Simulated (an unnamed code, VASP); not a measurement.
CuGe4 in VASP and in the unnamed code

The input INCAR:

```
SYSTEM = CuGe4
PREC = Accurate
ENCUT = 520
EDIFF = 1E-7
ISMEAR = 0
SIGMA = 0.1
LREAL = .False.
LASPH = .True.
NELM = 100
ALGO = Normal
ISIF = 2
LWAVE = .False.
LCHARG = .False.
LDIPOL = .True.
IDIPOL = 3
DIPOL = 0.5 0.5 0.328
GGA = PE
IVDW = 12
NBANDS = 42
```

KPOINTS

```
Automatic mesh
0
Gamma
  9 9 1
  0 0 0
```

Contents of POSCAR:

```
CuGe4
1.0
    4.0303587933      0.0000000000      0.0000000000
   -2.0151793967      3.4903931014      0.0000000000
    0.0000000000      0.0000000000     21.5984134729
Ge Cu
4 1
Direct
    0.3333333333      0.6666666667      0.1851987881
    0.0000000000      0.0000000000      0.2232892499
    0.0000000000      0.0000000000      0.3443139757
    0.6666666667      0.3333333333      0.3795840599
    1.1111111111      1.2222222222      0.5092232115
```

Input for the unnamed code:

```yaml
crystal:
  lattice:
    - [4.0303587933, 0.0, 0.0]
    - [-2.0151793967, 3.4903931014, 0.0]
    - [0.0, 0.0, 21.5984134729]
  atoms:
    - { symbol: Ge, position: [0.3333333333, 0.6666666667, 0.1851987881] }
    - { symbol: Ge, position: [0.0, 0.0, 0.2232892499] }
    - { symbol: Ge, position: [0.0, 0.0, 0.3443139757] }
    - { symbol: Ge, position: [0.6666666667, 0.3333333333, 0.3795840599] }
    - { symbol: Cu, position: [1.1111111111, 1.2222222222, 0.5092232115] }
basis:
  ecutwfc: 420
kpoints:
  mp_grid: { grid: [9, 9, 1] }
hamiltonian:
  xc: pbe
  pseudopotentials: { kind: paw, paw: { folder: soft_1 } }
  dispersion: d3bj
scf:
  occupations: { method: gaussian, width: 0.1 }
output:
  forces: true
  eigenvalues: true
efield:
  axis: 3
  dipole_correction: true
  ramp_width: 0.04
```

Alike in both runs: task single point; functional PBE; dispersion D3(BJ); k mesh 9 × 9 × 1; occupations gaussian, width 0.1 eV; no spin polarisation.

|  | VASP | unnamed code |
| --- | --- | --- |
| version | VASP 6.6.1 | unnamed code |
| potentials or method | VASP PAW PBE potentials, release 64 (Ge_d, Cu) | scalar-relativistic, plane waves, PAW |
| plane-wave cutoff (eV) | 520 | 420 |
| valence electrons in the cell | 67 | 75 |

|  | VASP | unnamed code | unnamed code less VASP |
| --- | --- | --- | --- |
| gap on the k mesh at the Fermi level (eV) | none | none | - |
| rms of the force components (eV/Å) | 0.292 | 0.293 | +0.0007 |

Atom by atom the forces differ by 0.001 eV/Å (rms over components). A gap of «none» marks a metal or a gap that the smearing closes. VASP's potentials hold 67 valence electrons a cell and the unnamed code's 75, so a difference there can come from the potentials and not from the codes.

Run times:

- unnamed code: 37 s of wall time on 1 thread of an Arm Neoverse V1, started by `dft run input.yaml --threads 1 --pin off --max-ram 3072MiB --backend cpu --events-out ev --progress --plain --runs-dir out`.

Each time is that of a single run on a host shared with other jobs, which can slow it. A time includes anything else that the run computed. The unnamed code was a development build.
